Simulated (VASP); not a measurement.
# SiO2 (P4_2nm) in VASP: notebook, part 3 of 3

VASP 6.6.1.

### 6 Single point, r2SCAN

Input file POSCAR:

```
SiO2
1.0
    4.1854060871      0.0000000000      0.0000000000
    0.0000000000      4.1854060871      0.0000000000
    0.0000000000      0.0000000000      2.6687449852
Si O
2 4
Direct
    0.5000000000      0.5000000000      0.4906323009
    0.0000000000      0.0000000000     -0.0093676991
    0.6938852015      0.6938852015      0.0000000000
    0.1938852015      0.8061147985      0.5000000000
    0.3061147985      0.3061147985      0.0000000000
    0.8061147985      0.1938852015      0.5000000000
```

Input file INCAR.step1:

```
ALGO = Normal
EDIFF = 1E-4
ENCUT = 520
GGA = PE
ISMEAR = 0
LASPH = True
LCHARG = False
LREAL = False
LWAVE = True
NBANDS = 25
NELM = 60
PREC = Accurate
SIGMA = 0.05
```

Input file INCAR.step2:

```
ALGO = Normal
EDIFF = 1E-6
ENCUT = 520
ISIF = 2
ISMEAR = 0
ISTART = 1
LASPH = True
LCHARG = False
LMIXTAU = True
LREAL = False
LWAVE = False
METAGGA = R2SCAN
NBANDS = 25
NELM = 60
PREC = Accurate
SIGMA = 0.05
```

Input file KPOINTS:

```
k-points
0
Gamma
  6 6 8
```

Potentials or basis: VASP PAW PBE potentials, release 64 (Si, O).

Launch:

```bash
cat potpaw_PBE.64/Si/POTCAR potpaw_PBE.64/O/POTCAR > POTCAR
cp INCAR.step1 INCAR
mpirun -np 1 vasp_std > vasp.out
cp INCAR.step2 INCAR
mpirun -np 1 vasp_std > vasp.out
```

OUTCAR:

```text
EDIFF = 1E-6
   ENCUT = 520
   ISIF = 2
   ISMEAR = 0
   ISTART = 1
   LASPH = True
   LREAL = False
   METAGGA = R2SCAN
   NELM = 60
   PREC = Accurate

 ion  position               nearest neighbor table
   1  0.500  0.500  0.491-   3 1.74   5 1.74   3 1.78   5 1.78   4 1.81   6 1.81
   2  0.000  0.000  0.991-   4 1.74   6 1.74   4 1.78   6 1.78   5 1.81   3 1.81
   3  0.694  0.694  0.000-   1 1.74   1 1.78   2 1.81
   4  0.194  0.806  0.500-   2 1.74   2 1.78   1 1.81
   5  0.306  0.306  0.000-   1 1.74   1 1.78   2 1.81
   6  0.806  0.194  0.500-   2 1.74   2 1.78   1 1.81

  LATTYP: Found a simple tetragonal cell.
 ALAT       =     4.1854060871
 C/A-ratio  =     0.6376310756

  Lattice vectors:

 A1 = (   4.1854060871,   0.0000000000,   0.0000000000)
 A2 = (   0.0000000000,   4.1854060871,   0.0000000000)
 A3 = (   0.0000000000,   0.0000000000,   2.6687449852)

Analysis of symmetry for initial positions (statically):
=====================================================================
 Subroutine PRICEL returns:
 Original cell was already a primitive cell.
[... 177 lines left out ...]
  free energy    TOTEN  =       -58.77055734 eV

  energy without entropy =      -58.77055734  energy(sigma->0) =      -58.77055734

 E-fermi :   8.1195     XC(G=0): -12.8661

 val. band max:        7.7851940593   @ k =   0.0000   0.0000   0.0000
 cond. band min:      14.2885988957   @ k =   0.0000   0.0000   0.0000
 fundamental gap:      6.5034048364
 Fermi energy:         8.1195254815

 k-point     1 :       0.0000    0.0000    0.0000
  band No.  band energies     occupation
      1     -15.7456      2.00000
      2     -12.1629      2.00000
      3     -12.1629      2.00000
      4     -11.9055      2.00000
      5      -3.2424      2.00000
      6       1.2773      2.00000
[... 661 lines left out ...]
     24      21.8313      0.00000
     25      22.6210      0.00000

 [... further k-points ...]
[... 5 lines left out ...]
  --------------------------------------------------------------------------------------
  -------------------------------------------------------------------------------------
  Total        0.0621361      0.0621361      0.3652734      0.0000000      0.0000000      0.0000000
  in kB        2.1294726      2.1294726     12.5183296      0.0000000      0.0000000      0.0000000
  external PRESSURE =       5.5924249 kB  Pullay stress =       0.0000000 kB

 VOLUME and BASIS-vectors are now :
 -----------------------------------------------------------------------------
  energy-cutoff  :      520.00
  volume of cell :       46.75
      direct lattice vectors                 reciprocal lattice vectors
     4.185406087  0.000000000  0.000000000     0.238925442  0.000000000  0.000000000
     0.000000000  4.185406087  0.000000000     0.000000000  0.238925442  0.000000000
     0.000000000  0.000000000  2.668744985     0.000000000  0.000000000  0.374707964

 POSITION                                       TOTAL-FORCE (eV/Angst)
 -----------------------------------------------------------------------------------
      2.09270      2.09270      1.30937         0.000000      0.000000      0.602633
      0.00000      0.00000      2.64374         0.000000      0.000000      0.602633
      2.90419      2.90419      0.00000         0.031670      0.031670     -0.301317
      0.81149      3.37392      1.33437         0.031670     -0.031670     -0.301317
      1.28121      1.28121      0.00000        -0.031670     -0.031670     -0.301317
      3.37392      0.81149      1.33437        -0.031670      0.031670     -0.301317
 -----------------------------------------------------------------------------------
    total drift:                                0.000000     -0.000000     -0.000958

  FREE ENERGIE OF THE ION-ELECTRON SYSTEM (eV)
  ---------------------------------------------------
  free  energy   TOTEN  =       -58.7705573376 eV

  energy  without entropy=      -58.7705573376  energy(sigma->0) =      -58.77055734
```

OSZICAR.step1:

```text
N       E                     dE             d eps       ncg     rms          rms(c)
DAV:   1     0.134796142203E+03    0.13480E+03   -0.17647E+04  2516   0.123E+03
DAV:   2    -0.440441834481E+02   -0.17884E+03   -0.17241E+03  3123   0.280E+02
DAV:   3    -0.508547240109E+02   -0.68105E+01   -0.67822E+01  3341   0.522E+01
DAV:   4    -0.508975375725E+02   -0.42814E-01   -0.42800E-01  2864   0.483E+00
DAV:   5    -0.508978827322E+02   -0.34516E-03   -0.34509E-03  3333   0.410E-01    0.176E+01
DAV:   6    -0.461898673134E+02    0.47080E+01   -0.13196E+01  3149   0.245E+01    0.806E+00
DAV:   7    -0.462342312433E+02   -0.44364E-01   -0.81793E-01  3147   0.517E+00    0.294E+00
DAV:   8    -0.462481388546E+02   -0.13908E-01   -0.27541E-02  3067   0.142E+00    0.109E+00
DAV:   9    -0.462546721570E+02   -0.65333E-02   -0.99259E-03  3240   0.836E-01    0.263E-01
DAV:  10    -0.462548701250E+02   -0.19797E-03   -0.42724E-04  3071   0.150E-01    0.414E-02
DAV:  11    -0.462548550334E+02    0.15092E-04   -0.63569E-05  1915   0.598E-02
   1 F= -.46254855E+02 E0= -.46254855E+02  d E =-.660976E-17
```

Run time: 1.8 min. Hardware: 1 thread of AMD EPYC 9R45 (Zen 5), shared host; peak memory 0.15 GiB.

Results:

```
Free energy            : -58.7706 eV
Pressure               : 0.6 GPa
Largest force          : 0.603 eV/Å
Band gap on the k mesh : 6.50 eV
```

Forces in eV/Å, atoms in the order of the input:
```
Si   0.000  0.000  0.603
Si   0.000  0.000  0.603
O    0.032  0.032 -0.301
O    0.032 -0.032 -0.301
O   -0.032 -0.032 -0.301
O   -0.032  0.032 -0.301
```

Caveat: the cell differs from its parent crystal (all Si atoms moved +0.025 Å, as atom 1 towards its neighbour atom 1 (Si) at 2.669 Å); the PAW data sets were made with another functional, which shifts forces and pressure a little. A k mesh can miss the band edges.

### 7 Overview

```tsv
cell	gap on the mesh (eV)	pressure (GPa)	largest force (eV/Å)
as given, atomic positions A	6.43	3.2	2.44
as given, atomic positions B	6.49	1.1	1.21
as given, atomic positions C	6.39	4.8	3.07
as given, atomic positions D	6.46	2.0	1.82
as given, atomic positions E	6.50	0.6	0.60
```

Alike in all rows: task single point; level r2SCAN; potentials or basis VASP PAW PBE potentials, release 64 (Si, O); no spin polarisation; k mesh 6 × 6 × 8; cutoff (eV) 520; smearing gaussian 0.05 eV.

Caveats: the PAW data sets were made with another functional, which shifts forces and pressure a little; the cell stands under pressure (at least some runs).

Absolute energies hang on the potentials; compare differences alone.
